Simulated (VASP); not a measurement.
# Si7N (Im-3m) in VASP: relaxation of cell and atoms with PBE

Aim: the relaxation of cell and atoms of Si7N with PBE.

All numbers are computed with VASP 6.6.1; they aren't measurements. Logs are shortened: lines on timing, memory, paths and dates and some standing lists are left out, and cuts for length are marked.

## Step 1: The cell of the first run

It takes space group Im-3m (No. 229, cubic). The conventional cell has a = 6.205 Å, b = 6.205 Å, c = 6.205 Å, α = 90.00°, β = 90.00°, γ = 90.00°. Within 3.5 Å of Si (site symmetry 4/mmm) lie 12 Si at 2.69 to 3.10 Å and 2 N at 3.10 Å. Si (site symmetry -3m) has 12 Si at 2.69 to 3.10 Å and 2 N at 2.69 Å within 3.5 Å. N (site symmetry m-3m) has 14 Si at 2.69 to 3.10 Å within 3.5 Å.

The cell was generated, and may not be a known phase.

## Step 2: Relaxation of cell and atoms, PBE

INCAR reads:

```
PREC     = Accurate       # precision mode
ENCUT    = 600            # plane-wave cutoff, eV
EDIFF    = 1E-7           # SCF threshold, eV
ISMEAR   = 0              # smearing method
SIGMA    = 0.2            # smearing width, eV
LREAL    = False          # projectors in reciprocal space
LASPH    = True           # aspherical terms in the spheres
NELM     = 120            # most SCF steps
ALGO     = Normal         # electronic algorithm
ISIF     = 3              # what is computed and relaxed
LWAVE    = False          # write WAVECAR
LCHARG   = False          # write CHGCAR
GGA      = PE             # functional
IBRION   = 2              # ionic algorithm
NSW      = 36             # ionic steps
EDIFFG   = -0.08          # ionic threshold
GGA_COMPAT= False        
NELMIN   = 4
```

KPOINTS reads:

```
regular mesh
0
Gamma
  4 4 4
```

POSCAR reads:

```
Si7N
1.0
   -3.1024913300      3.1024913300      3.1024913300
    3.1024913300     -3.1024913300      3.1024913300
    3.1024913300      3.1024913300     -3.1024913300
Si N
7 1
Direct
    0.0000000000      0.5000000000      0.5000000000
    0.5000000000      0.5000000000      0.0000000000
    0.5000000000      0.0000000000      0.5000000000
    0.0000000000      0.0000000000      0.5000000000
    0.0000000000      0.5000000000      0.0000000000
    0.5000000000      0.0000000000      0.0000000000
    0.5000000000      0.5000000000      0.5000000000
    0.0000000000      0.0000000000      0.0000000000
```

Potentials or basis: VASP PAW PBE potentials, release 64 (Si, N).

The run is started by

```console
cat potpaw_PBE.64/Si/POTCAR potpaw_PBE.64/N/POTCAR > POTCAR
mpirun -np 1 vasp_std > vasp.out
```

OUTCAR:

```text
PREC = Accurate
   ENCUT = 600
   EDIFF = 1E-7
   ISMEAR = 0
   LREAL = False
   LASPH = True
   NELM = 120
   ISIF = 3
   GGA = PE
   IBRION = 2
   NSW = 36
   EDIFFG = -0.08
   NELMIN = 4

 ion  position               nearest neighbor table
   1  0.000  0.500  0.500-   4 2.69   5 2.69   6 2.69   7 2.69   5 2.69   4 2.69   7 2.69   6 2.69
                             2 3.10   2 3.10   3 3.10   3 3.10
   2  0.500  0.500  0.000-   4 2.69   5 2.69   6 2.69   7 2.69   7 2.69   6 2.69   5 2.69   4 2.69
                             3 3.10   1 3.10   1 3.10   3 3.10
   3  0.500  0.000  0.500-   4 2.69   5 2.69   6 2.69   7 2.69   6 2.69   7 2.69   4 2.69   5 2.69
                             2 3.10   1 3.10   1 3.10   2 3.10
   4  0.000  0.000  0.500-   1 2.69   2 2.69   3 2.69   1 2.69   3 2.69   2 2.69   5 3.10   5 3.10
                             6 3.10   6 3.10   7 3.10   7 3.10
   5  0.000  0.500  0.000-   1 2.69   2 2.69   3 2.69   1 2.69   2 2.69   3 2.69   4 3.10   4 3.10
                             6 3.10   7 3.10   6 3.10   7 3.10
   6  0.500  0.000  0.000-   1 2.69   2 2.69   3 2.69   3 2.69   2 2.69   1 2.69   4 3.10   5 3.10
                             7 3.10   4 3.10   5 3.10   7 3.10
   7  0.500  0.500  0.500-   1 2.69   2 2.69   3 2.69   2 2.69   3 2.69   1 2.69   4 3.10   5 3.10
                             6 3.10   6 3.10   5 3.10   4 3.10
   8  0.000  0.000  0.000-

  LATTYP: Found a body centered cubic cell.
 ALAT       =     6.2049826600

  Lattice vectors:

 A1 = (  -3.1024913300,   3.1024913300,   3.1024913300)
 A2 = (   3.1024913300,  -3.1024913300,   3.1024913300)
 A3 = (   3.1024913300,   3.1024913300,  -3.1024913300)

Analysis of symmetry for initial positions (statically):
=====================================================================
 Subroutine PRICEL returns:
 Original cell was already a primitive cell.

 Routine SETGRP: Setting up the symmetry group for a
 body centered cubic supercell.

 Subroutine GETGRP returns: Found 48 space group operations
 (whereof 48 operations were pure point group operations)
 out of a pool of 48 trial point group operations.

The static configuration has the point symmetry O_h .

Analysis of symmetry for dynamics (positions and initial velocities):
=====================================================================
 Subroutine PRICEL returns:
 Original cell was already a primitive cell.

 Routine SETGRP: Setting up the symmetry group for a
 body centered cubic supercell.

 Subroutine GETGRP returns: Found 48 space group operations
 (whereof 48 operations were pure point group operations)
 out of a pool of 48 trial point group operations.

The dynamic configuration has the point symmetry O_h .

 Subroutine INISYM returns: Found 48 space group operations
 (whereof 48 operations are pure point group operations),
 and found     1 'primitive' translations
[... 85 lines left out ...]
   LNONCOLLINEAR =      F non collinear calculations
   LSORBIT =      F    spin-orbit coupling
   LASPH  =      T    aspherical Exc in radial PAW
   ENCUT  =  600.0 eV  44.10 Ry    6.64 a.u.  10.73 10.73 10.73*2*pi/ulx,y,z
   NELM   =    120;   NELMIN=  4; NELMDL= -5     # of ELM steps
   EDIFF  = 0.1E-06   stopping-criterion for ELM
   LREAL  =      F    real-space projection
   EDIFFG = -.8E-01   stopping-criterion for IOM
   NSW    =     36    number of steps for IOM
   IBRION =      2    ionic relax: 0-MD 1-quasi-New 2-CG
   NFREE  =      1    steps in history (QN), initial steepest desc. (CG)
   ISIF   =      3    stress and relaxation
   ISYM   =      2    0-nonsym 1-usesym 2-fastsym
   POTIM  = 0.5000    time-step for ionic-motion
   TEBEG  =    0.0;   TEEND  =   0.0 temperature during run
   PSTRESS=    0.0 pullay stress
   NELECT =      33.0000    total number of electrons
   NUPDOWN=      -1.0000    fix difference up-down
   EMIN   =  10.00;   EMAX   =-10.00  energy-range for DOS
   EFERMI =   0.00;   METHOD = LEGACY
   ISMEAR =     0;   SIGMA  =   0.20  broadening in eV -4-tet -1-fermi 0-gaus
   EFERMI_NEDOS =   21; number of points for ismear=-14 and -15
   IALGO  =     38    algorithm
   IMIX   =      4    mixing-type and parameters
     AMIX     =   0.40;   BMIX     =  1.00
     AMIX_MAG =   1.60;   BMIX_MAG =  1.00
  volume/ion in A,a.u.               =      14.93       100.76
  Fermi-wavevector in a.u.,A,eV,Ry     =   1.066225  2.014873 15.467592  1.136836
  Thomas-Fermi vector in A             =   2.201802
   LORBIT       =      0    0 simple, 1 ext, 2 COOP (PROOUT), +10 PAW based schemes
   GGA     = PE    functional components
   LHFCALC =     F    Hartree Fock is set to
   AEXX    =    0.0000 exact exchange contribution
   IVDW    =     0    specifies the selected vdW correction
   LEPSILON=     F    determine dielectric tensor
   LRPA    =     F    only Hartree local field effects (RPA)
 conjugate gradient relaxation of ions
 non-spin polarized calculation
 Gauss-broadening in eV      SIGMA  =   0.20
  energy-cutoff  :      600.00
  volume of cell :      119.45
 maximum number of plane-waves:      4028
 NGX is ok and might be reduce to    48

--------------------------------------- Ionic step        1  -------------------------------------------

 number of electron      33.0000001 magnetization

 Free energy of the ion-electron system (eV)
  ---------------------------------------------------
  ext. energy  EPLUGINS =         0.00000000
  ---------------------------------------------------
  free energy    TOTEN  =       -39.24316449 eV

  energy without entropy =      -39.12854292  energy(sigma->0) =      -39.18585370

------------------------ aborting loop because EDIFF is reached ----------------------------------------

  FORCE on cell =-STRESS in cart. coord.  units (eV):
  Direction    XX          YY          ZZ          XY          YZ          ZX
  --------------------------------------------------------------------------------------
  -------------------------------------------------------------------------------------
  Total       -6.2764916     -6.2764916     -6.2764916      0.0000000     -0.0000000      0.0000000
  in kB      -84.1852124    -84.1852124    -84.1852124      0.0000000     -0.0000000      0.0000000
  external PRESSURE =     -84.1852124 kB  Pullay stress =       0.0000000 kB
[... 71 lines left out ...]
--------------------------------------- Ionic step        3  -------------------------------------------

 number of electron      32.9999999 magnetization

 Free energy of the ion-electron system (eV)
  ---------------------------------------------------
  ext. energy  EPLUGINS =         0.00000000
  ---------------------------------------------------
  free energy    TOTEN  =       -39.57373410 eV

  energy without entropy =      -39.46246501  energy(sigma->0) =      -39.51809955

 E-fermi :   9.6700     XC(G=0): -11.2919

 val. band max:        9.6532158320   @ k =   0.2500   0.2500   0.0000
 cond. band min:       9.8521059744   @ k =   0.5000   0.5000   0.2500
 fundamental gap:      0.1988901424
 Fermi energy:         9.6699765415

 k-point     1 :       0.0000    0.0000    0.0000
  band No.  band energies     occupation
      1      -5.4404      2.00000
      2      -2.0961      2.00000
      3       2.8325      2.00000
      4       2.8325      2.00000
      5       2.8325      2.00000
      6       2.8643      2.00000
[... 216 lines left out ...]
  FREE ENERGIE OF THE ION-ELECTRON SYSTEM (eV)
  ---------------------------------------------------
  free  energy   TOTEN  =       -39.5737341011 eV

  energy  without entropy=      -39.4624650055  energy(sigma->0) =      -39.51809955

 reached required accuracy - stopping structural energy minimisation
```

It took 65 s on 1 thread of Intel Xeon (Emerald Rapids), shared host; peak memory 0.33 GiB.

What came out:

```
Free energy                           : -39.5737 eV
Relaxed volume                        : 13.50 Å³/atom
Relaxed cell                          : a = 5.197 Å, b = 5.197 Å, c = 5.197 Å, α = 109.47°, β = 109.47°, γ = 109.47°
Space group after relaxing (to 0.1 Å) : Im-3m (No. 229)
Energy gained by relaxing             : 41.3 meV/atom
Ionic steps                           : 3
Pressure after relaxing               : 0.0 GPa
Band gap on the k mesh                : zero (an odd number of electrons rules out a gap without spin polarisation)
```

The path:
```tsv
step	energy change (eV)	largest force (eV/Å)	pressure (GPa)	volume (Å³)
1	0.0000	0.0000	-8.42	119.45
2	-0.3219	0.0000	1.72	106.39
3	-0.3306	0.0000	0.00	108.03
```

Final structure:
```yaml
crystal:
  lattice:
    - [-3.00026, 3.00026, 3.00026]
    - [3.00026, -3.00026, 3.00026]
    - [3.00026, 3.00026, -3.00026]
  atoms:
    - { symbol: Si, position: [0.00000, 0.50000, 0.50000] }
    - { symbol: Si, position: [0.50000, 0.50000, 0.00000] }
    - { symbol: Si, position: [0.50000, 0.00000, 0.50000] }
    - { symbol: Si, position: [0.00000, 0.00000, 0.50000] }
    - { symbol: Si, position: [0.00000, 0.50000, 0.00000] }
    - { symbol: Si, position: [0.50000, 0.00000, 0.00000] }
    - { symbol: Si, position: [0.50000, 0.50000, 0.50000] }
    - { symbol: N, position: [0.00000, 0.00000, 0.00000] }
```

Caveat: an odd number of electrons without spin polarisation forces a metal; a magnetic or distorted state may lie lower.

The gap in the log of VASP goes by the Fermi energy; the results here count the filled bands.